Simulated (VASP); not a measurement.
# LiRe2 (P6/mmm) in VASP: further runs

The runs below take LiRe2 through relaxation of cell and atoms, single point, with PBE.

All numbers are computed with VASP 6.6.1; they aren't measurements. Logs are shortened: lines on timing, memory, paths and dates and some standing lists are left out, and cuts for length are marked.

### Step 1. The cell of the first run

It takes space group P6/mmm (No. 191, hexagonal). The conventional cell has a = 4.217 Å, b = 4.217 Å, c = 2.681 Å, α = 90.00°, β = 90.00°, γ = 120.00°. Within 3.5 Å of Li (site symmetry 6/mmm) lie 2 Li at 2.68 Å and 12 Re at 2.78 Å. Re (site symmetry -6m2) has 5 Re at 2.43 to 2.68 Å and 6 Li at 2.78 Å within 3.2 Å.

### Step 2. Relaxation of cell and atoms, PBE

INCAR reads:

```
PREC     = Accurate       # precision mode
ENCUT    = 600            # plane-wave cutoff, eV
EDIFF    = 1E-6           # SCF threshold, eV
ISMEAR   = 0              # smearing method
SIGMA    = 0.1            # smearing width, eV
LREAL    = False          # projectors in reciprocal space
LASPH    = True           # aspherical terms in the spheres
NELM     = 80             # most SCF steps
ALGO     = Normal         # electronic algorithm
ISIF     = 3              # what is computed and relaxed
LWAVE    = False          # write WAVECAR
LCHARG   = False          # write CHGCAR
GGA      = PE             # functional
IBRION   = 2              # ionic algorithm
NSW      = 90             # ionic steps
EDIFFG   = -0.04          # ionic threshold
```

KPOINTS reads:

```
regular mesh
0
Gamma
  6 6 6
```

POSCAR reads:

```
LiRe2
1.0
    4.2171126320      0.0000000000      0.0000000000
   -2.1085563160      3.6521266700      0.0000000000
    0.0000000000      0.0000000000      2.6807786504
Li Re
1 2
Direct
    0.0000000000      0.0000000000      0.0000000000
    0.3333333333      0.6666666667      0.5000000000
    0.6666666667      0.3333333333      0.5000000000
```

Potentials or basis: VASP PAW PBE potentials, release 64 (Li_sv, Re).

The run is started by

```sh
$ cat potpaw_PBE.64/Li_sv/POTCAR potpaw_PBE.64/Re/POTCAR > POTCAR
$ mpirun -np 1 vasp_std > vasp.out
```

OUTCAR:

```text
PREC = Accurate
   ENCUT = 600
   EDIFF = 1E-6
   ISMEAR = 0
   LREAL = False
   LASPH = True
   NELM = 80
   ISIF = 3
   GGA = PE
   IBRION = 2
   NSW = 90
   EDIFFG = -0.04

 ion  position               nearest neighbor table
   1  0.000  0.000  0.000-   2 2.78   3 2.78   2 2.78   3 2.78   3 2.78   3 2.78   2 2.78   2 2.78
                             3 2.78   3 2.78   2 2.78   2 2.78
   2  0.333  0.667  0.500-   3 2.43   3 2.43   3 2.43   1 2.78   1 2.78   1 2.78   1 2.78   1 2.78
                             1 2.78
   3  0.667  0.333  0.500-   2 2.43   2 2.43   2 2.43   1 2.78   1 2.78   1 2.78   1 2.78   1 2.78
                             1 2.78

  LATTYP: Found a hexagonal cell.
 ALAT       =     4.2171126320
 C/A-ratio  =     0.6356905505

  Lattice vectors:

 A1 = (   4.2171126320,   0.0000000000,   0.0000000000)
 A2 = (  -2.1085563160,   3.6521266700,   0.0000000000)
 A3 = (   0.0000000000,   0.0000000000,   2.6807786504)

Analysis of symmetry for initial positions (statically):
=====================================================================
 Subroutine PRICEL returns:
 Original cell was already a primitive cell.

 Routine SETGRP: Setting up the symmetry group for a
 hexagonal supercell.

 Subroutine GETGRP returns: Found 24 space group operations
 (whereof 24 operations were pure point group operations)
 out of a pool of 24 trial point group operations.

The static configuration has the point symmetry D_6h.

Analysis of symmetry for dynamics (positions and initial velocities):
=====================================================================
 Subroutine PRICEL returns:
 Original cell was already a primitive cell.

 Routine SETGRP: Setting up the symmetry group for a
 hexagonal supercell.

 Subroutine GETGRP returns: Found 24 space group operations
 (whereof 24 operations were pure point group operations)
 out of a pool of 24 trial point group operations.

The dynamic configuration has the point symmetry D_6h.

 Subroutine INISYM returns: Found 24 space group operations
 (whereof 24 operations are pure point group operations),
 and found     1 'primitive' translations

----------------------------------------------------------------------------------------

                                     Primitive cell

  volume of cell :      41.2878

  direct lattice vectors                    reciprocal lattice vectors
     4.217112632  0.000000000  0.000000000     0.237129071  0.136906533  0.000000000
    -2.108556316  3.652126670  0.000000000     0.000000000  0.273813066  0.000000000
     0.000000000  0.000000000  2.680778650     0.000000000  0.000000000  0.373025949

  length of vectors
     4.217112632  4.217112632  2.680778650     0.273813066  0.273813066  0.373025949

  position of ions in fractional coordinates (direct lattice)
     0.000000000  0.000000000  0.000000000
     0.333333333  0.666666667  0.500000000
     0.666666667  0.333333333  0.500000000

  ion indices of the primitive-cell ions
   primitive index   ion index
                 1           1
                 2           2
                 3           3

----------------------------------------------------------------------------------------

 KPOINTS: regular mesh

Automatic generation of k-mesh.
 Grid dimensions read from file:
 generate k-points for:    6    6    6

 Generating k-lattice:

  Cartesian coordinates                     Fractional coordinates (reciprocal lattice)
     0.039521512  0.022817755  0.000000000     0.166666667  0.000000000  0.000000000
     0.000000000  0.045635511  0.000000000     0.000000000  0.166666667  0.000000000
     0.000000000  0.000000000  0.062170991     0.000000000  0.000000000  0.166666667

  Length of vectors
     0.045635511  0.045635511  0.062170991

  Shift w.r.t. Gamma in fractional coordinates (k-lattice)
     0.000000000  0.000000000  0.000000000

 Subroutine IBZKPT returns following result:
 ===========================================

 Found     28 irreducible k-points:

 Following reciprocal coordinates:
            Coordinates               Weight
  0.000000  0.000000  0.000000      1.000000
  0.166667  0.000000  0.000000      6.000000
  0.333333 -0.000000  0.000000      6.000000
  0.500000  0.000000  0.000000      3.000000
  0.166667  0.166667  0.000000      6.000000
  0.333333  0.166667  0.000000     12.000000
[... 16 lines left out ...]
  0.166667  0.000000  0.500000      6.000000
  0.333333 -0.000000  0.500000      6.000000
 [... further k-points ...]
   k-points           NKPTS =     28   k-points in BZ     NKDIM =     28   number of bands    NBANDS=     12
   number of dos      NEDOS =    301   number of ions     NIONS =      3
   total plane-waves  NPLWV =  31104
   dimension x,y,z NGX =    36 NGY =   36 NGZ =   24
   dimension x,y,z NGXF=    72 NGYF=   72 NGZF=   48
   ions per type =               1   2
   NGX,Y,Z   is equivalent  to a cutoff of  14.19, 14.19, 14.88 a.u.
   NGXF,Y,Z  is equivalent  to a cutoff of  28.38, 28.38, 29.77 a.u.
 SYSTEM =  unknown system
   PREC   = accura    normal or accurate (medium, high low for compatibility)
   ISTART =      0    job   : 0-new  1-cont  2-samecut
   ICHARG =      2    charge: 1-file 2-atom 10-const
   ISPIN  =      1    spin polarized calculation?
   LNONCOLLINEAR =      F non collinear calculations
   LSORBIT =      F    spin-orbit coupling
   LASPH  =      T    aspherical Exc in radial PAW
   ENCUT  =  600.0 eV  44.10 Ry    6.64 a.u.   8.42  8.42  5.35*2*pi/ulx,y,z
   NELM   =     80;   NELMIN=  2; NELMDL= -5     # of ELM steps
   EDIFF  = 0.1E-05   stopping-criterion for ELM
   LREAL  =      F    real-space projection
   EDIFFG = -.4E-01   stopping-criterion for IOM
   NSW    =     90    number of steps for IOM
   IBRION =      2    ionic relax: 0-MD 1-quasi-New 2-CG
   NFREE  =      1    steps in history (QN), initial steepest desc. (CG)
   ISIF   =      3    stress and relaxation
   ISYM   =      2    0-nonsym 1-usesym 2-fastsym
   POTIM  = 0.5000    time-step for ionic-motion
   TEBEG  =    0.0;   TEEND  =   0.0 temperature during run
   PSTRESS=    0.0 pullay stress
   NELECT =      17.0000    total number of electrons
   NUPDOWN=      -1.0000    fix difference up-down
   EMIN   =  10.00;   EMAX   =-10.00  energy-range for DOS
   EFERMI =   0.00;   METHOD = LEGACY
   ISMEAR =     0;   SIGMA  =   0.10  broadening in eV -4-tet -1-fermi 0-gaus
   EFERMI_NEDOS =   21; number of points for ismear=-14 and -15
   IALGO  =     38    algorithm
   IMIX   =      4    mixing-type and parameters
     AMIX     =   0.40;   BMIX     =  1.00
     AMIX_MAG =   1.60;   BMIX_MAG =  1.00
  volume/ion in A,a.u.               =      13.76        92.87
  Fermi-wavevector in a.u.,A,eV,Ry     =   1.217915  2.301526 20.181767  1.483318
  Thomas-Fermi vector in A             =   2.353220
   LORBIT       =      0    0 simple, 1 ext, 2 COOP (PROOUT), +10 PAW based schemes
   GGA     = PE    functional components
   LHFCALC =     F    Hartree Fock is set to
   AEXX    =    0.0000 exact exchange contribution
   IVDW    =     0    specifies the selected vdW correction
   LEPSILON=     F    determine dielectric tensor
   LRPA    =     F    only Hartree local field effects (RPA)
 conjugate gradient relaxation of ions
 non-spin polarized calculation
 Gauss-broadening in eV      SIGMA  =   0.10
  energy-cutoff  :      600.00
  volume of cell :       41.29
 maximum number of plane-waves:      1403
 NGX is ok and might be reduce to    36

--------------------------------------- Ionic step        1  -------------------------------------------

 number of electron      16.9999997 magnetization

 Free energy of the ion-electron system (eV)
  ---------------------------------------------------
  ext. energy  EPLUGINS =         0.00000000
  ---------------------------------------------------
  free energy    TOTEN  =       -24.94123372 eV

  energy without entropy =      -24.91867513  energy(sigma->0) =      -24.92995442

------------------------ aborting loop because EDIFF is reached ----------------------------------------

  FORCE on cell =-STRESS in cart. coord.  units (eV):
  Direction    XX          YY          ZZ          XY          YZ          ZX
  --------------------------------------------------------------------------------------
  -------------------------------------------------------------------------------------
  Total        6.0979120      6.0979120      2.2630393     -0.0000000     -0.0000000      0.0000000
  in kB      236.6299689    236.6299690     87.8174249     -0.0000000     -0.0000000      0.0000000
  external PRESSURE =     187.0257876 kB  Pullay stress =       0.0000000 kB
[... 92 lines left out ...]
  FREE ENERGIE OF THE ION-ELECTRON SYSTEM (eV)
  ---------------------------------------------------
  free  energy   TOTEN  =       -25.1557921073 eV

  energy  without entropy=      -25.1338249899  energy(sigma->0) =      -25.14480855

[... ionic steps 4 to 13 ...]

--------------------------------------- Ionic step       14  -------------------------------------------

 number of electron      16.9999999 magnetization

------------------------ aborting loop because EDIFF is reached ----------------------------------------

  FORCE on cell =-STRESS in cart. coord.  units (eV):
  Direction    XX          YY          ZZ          XY          YZ          ZX
  --------------------------------------------------------------------------------------
  -------------------------------------------------------------------------------------
  Total        0.9762962      0.9762962      1.5293465      0.0000000      0.0000000      0.0000000
  in kB       36.1885714     36.1885714     56.6886005      0.0000000      0.0000000      0.0000000
  external PRESSURE =      43.0219144 kB  Pullay stress =       0.0000000 kB
[... 59 lines left out ...]
  energy  without entropy=      -25.4902854607  energy(sigma->0) =      -25.49639679

--------------------------------------- Ionic step       16  -------------------------------------------

 number of electron      16.9999995 magnetization

 Free energy of the ion-electron system (eV)
  ---------------------------------------------------
  ext. energy  EPLUGINS =         0.00000000
  ---------------------------------------------------
  free energy    TOTEN  =       -25.50267805 eV

  energy without entropy =      -25.49024682  energy(sigma->0) =      -25.49646243

 E-fermi :   5.8805     XC(G=0): -11.9071

 val. band max:        5.7826045924   @ k =   0.3333  -0.0000   0.3333
 cond. band min:       5.8961721322   @ k =   0.1667   0.1667   0.3333
 fundamental gap:      0.1135675398
 Fermi energy:         5.8805124494

 k-point     1 :       0.0000    0.0000    0.0000
  band No.  band energies     occupation
      1     -39.4390      2.00000
      2      -2.5816      2.00000
      3       0.5231      2.00000
      4       0.8453      2.00000
      5       2.5674      2.00000
      6       2.5674      2.00000
      7       3.5560      2.00000
      8       3.5560      2.00000
      9       7.6653      0.00000
     10       7.6653      0.00000
     11       9.4095      0.00000
     12       9.4095      0.00000
[... 331 lines left out ...]
 k-point    24 :       0.3333   -0.0000    0.5000
  band No.  band energies     occupation
      1     -39.3739      2.00000
      2       0.3105      2.00000
      3       0.7065      2.00000
      4       2.6843      2.00000
      5       2.6929      2.00000
      6       3.3928      2.00000
      7       4.0047      2.00000
      8       4.2410      2.00000
      9       5.9842      0.14272
     10       7.4273      0.00000
     11       8.3321      0.00000
     12      10.1503      0.00000

 [... further k-points ...]

------------------------ aborting loop because EDIFF is reached ----------------------------------------

  FORCE on cell =-STRESS in cart. coord.  units (eV):
  Direction    XX          YY          ZZ          XY          YZ          ZX
  --------------------------------------------------------------------------------------
  -------------------------------------------------------------------------------------
  Total        0.0313091      0.0313091     -0.0353150      0.0000000      0.0000000     -0.0000000
  in kB        1.1379644      1.1379644     -1.2835644      0.0000000      0.0000000     -0.0000000
  external PRESSURE =       0.3307881 kB  Pullay stress =       0.0000000 kB
[... 18 lines left out ...]
  FREE ENERGIE OF THE ION-ELECTRON SYSTEM (eV)
  ---------------------------------------------------
  free  energy   TOTEN  =       -25.5026780500 eV

  energy  without entropy=      -25.4902468197  energy(sigma->0) =      -25.49646243

 reached required accuracy - stopping structural energy minimisation
```

It took 1.8 min on 1 thread of Intel Xeon 6975P-C (Granite Rapids), shared host; peak memory 0.2 GiB.

What came out:

* Free energy: -25.5027 eV
* Relaxed volume: 14.69 Å³/atom
* Relaxed cell: a = 4.566 Å, b = 4.566 Å, c = 2.442 Å, α = 90.00°, β = 90.00°, γ = 120.00°
* Space group after relaxing (to 0.1 Å): P6/mmm (No. 191)
* Energy gained by relaxing: 187.1 meV/atom
* Ionic steps: 16
* Pressure after relaxing: 0.0 GPa
* Band gap on the k mesh: zero (an odd number of electrons rules out a gap without spin polarisation)

The path:
```tsv
step	energy change (eV)	largest force (eV/Å)	pressure (GPa)	volume (Å³)
1	0.0000	0.0000	18.70	41.29
2	0.3079	0.0000	-22.27	51.59
3	-0.2146	0.0000	-1.71	44.90
4	-0.2149	0.0000	-1.16	44.77
5	-0.2478	0.0000	-0.50	44.45
6	-0.4933	0.0000	2.85	43.37
7	0.4712	0.0000	30.66	40.73
8	-0.5192	0.0000	4.05	43.14
9	-0.4793	0.0000	10.20	42.30
10	-0.5344	0.0000	5.51	42.89
11	-0.5350	0.0000	6.16	42.79
12	-0.5415	0.0000	5.69	42.94
13	-0.5418	0.0000	5.60	42.98
14	-0.5498	0.0000	4.30	43.22
15	-0.5613	0.0000	0.56	43.97
16	-0.5614	0.0000	0.03	44.08
```

Final structure:
```
CELL_PARAMETERS angstrom
4.56559 0.00000 0.00000
-2.28279 3.95391 0.00000
0.00000 0.00000 2.44190
ATOMIC_POSITIONS crystal
Li 0.00000 0.00000 0.00000
Re 0.33333 0.66667 0.50000
Re 0.66667 0.33333 0.50000
```

Levels at points of the mesh, in eV from the Fermi level:
```
           k point  band 6  band 7  band 8  band 9  band 10  band 11
(0.00, 0.00, 0.00)   -3.31   -2.32   -2.32    1.78     1.78     3.53
(0.50, 0.00, 0.00)   -3.67   -3.15   -0.22    0.76     1.58     2.05
(0.00, 0.00, 0.50)   -2.40   -0.61   -0.61   -0.61    -0.61     0.20
(0.50, 0.00, 0.50)   -2.42   -2.04   -1.41   -0.19     2.19     3.51
```

Caveat: the k points lie up to 0.43 Å⁻¹ apart in the final cell, too coarse for converged energies and pressures of a metal; the cutoff is under 1.25 times the usual one of these potentials, so pressure, stress and relaxed cells hold a basis-set (Pulay) error; spin-orbit coupling is left out, which moves the levels of the heavy elements.

### Step 3. Single point, PBE

This run uses another cell than the first one, of 14.84 Å³/atom.

INCAR reads:

```
  ALGO = Fast
  EDIFF = 1E-6
  ENCUT = 520
  GGA = PE
  ISIF = 2
  ISMEAR = 0
  LASPH = True
  LCHARG = False
  LREAL = False
  LWAVE = False
  NBANDS = 16
  NELM = 80
  PREC = Accurate
  SIGMA = 0.1
```

KPOINTS reads:

```
k-points
0
Gamma
  12 12 18
```

POSCAR reads:

```
LiRe2
1.0
    4.5509226602      0.0000000000      0.0000000000
   -2.2754613301      3.9412146344      0.0000000000
    0.0000000000      0.0000000000      2.4823293983
Li Re
1 2
Direct
    0.0000000000      0.0000000000      0.0000000000
    0.3333333333      0.6666666667      0.5000000000
    0.6666666667      0.3333333333      0.5000000000
```

Potentials or basis: VASP PAW PBE potentials, release 64 (Li_sv, Re).

The run is started by

```sh
$ cat potpaw_PBE.64/Li_sv/POTCAR potpaw_PBE.64/Re/POTCAR > POTCAR
$ mpirun -np 1 vasp_std > vasp.out
```

Run time: 2.9 min. Hardware: 1 thread of Intel Xeon 8481C, shared host; peak memory 0.26 GiB.

Results (log left out):

```yaml
Free_energy: -25.4509 eV
Band_gap_on_the_k_mesh: zero (an odd number of electrons rules out a gap without spin polarisation)
```

Levels at points of the mesh, in eV from the Fermi level:
```
           k point  band 4  band 5  band 6  band 7  band 8  band 9  band 10  band 11  band 12  band 13
(0.00, 0.00, 0.00)   -4.72   -3.23   -3.23   -2.26   -2.26    1.53     1.53     3.34     3.34     5.00
(0.50, 0.00, 0.00)   -4.50   -4.33   -3.61   -3.00   -0.12    0.85     1.31     1.79     2.19     2.89
(0.00, 0.00, 0.50)   -4.58   -2.18   -2.18   -0.68   -0.68   -0.68    -0.68     0.04     5.64     6.08
(0.50, 0.00, 0.50)   -3.24   -2.95   -2.51   -2.13   -1.15   -0.25     2.16     3.51     3.55     6.62
```

Caveat: the cutoff is under 1.25 times the usual one of these potentials, so pressure, stress and relaxed cells hold a basis-set (Pulay) error; spin-orbit coupling is left out, which moves the levels of the heavy elements.

The gap in the log of VASP goes by the Fermi energy; the results here count the filled bands.